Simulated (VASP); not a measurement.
Set up this calculation in VASP 6.6.1, as the native input.

- Task: single point
- Functional: PBE
- Potentials or basis: VASP PAW PBE potentials, release 64 (Zr_sv, B)
- Cutoff: 500 eV
- k mesh: 12 × 12 × 12
- Occupations: gaussian, width 0.05 eV
- Spin: no spin polarisation
- Dipole correction: no
- Further INCAR settings: ALGO = Normal; EDIFF = 1e-06; NBANDS = 14

The structure of ZrB lies in POSCAR:

```
ZrB
1.0
   -0.0368448150      2.4378985925      2.4378985925
    2.4378985925     -0.0368448150      2.4378985925
    2.4378985925      2.4378985925     -0.0368448150
Zr B
1 1
Direct
    0.5000000000      0.5000000000      0.5000000000
    0.0000000000      0.0000000000      0.0000000000
```

These files were run (other wordings do the same):

INCAR

```
SYSTEM = ZrB
ALGO = Normal
EDIFF = 1E-6
ENCUT = 500
GGA = PE
GGA_COMPAT = .False.
ISIF = 2
ISMEAR = 0
LASPH = .True.
LCHARG = .False.
LREAL = .False.
LWAVE = .False.
NBANDS = 14
NELM = 120
PREC = Accurate
SIGMA = 0.05
```

KPOINTS

```
k-points
0
Gamma
  12 12 12
  0 0 0
```

Potentials or basis: VASP PAW PBE potentials, release 64 (Zr_sv, B).

Run with:

```sh
$ cat potpaw_PBE.64/Zr_sv/POTCAR potpaw_PBE.64/B/POTCAR > POTCAR
$ mpirun -np 1 vasp_std > vasp.out
```

Results of the run:

```yaml
Pressure: -0.7 GPa
Band_gap_on_the_k_mesh: zero (an odd number of electrons rules out a gap without spin polarisation)
```

Caveat: an odd number of electrons without spin polarisation forces a metal; a magnetic or distorted state may lie lower.

It took 63 s on 1 thread of Intel Xeon 8481C (shared host), peak memory 0.21 GiB.
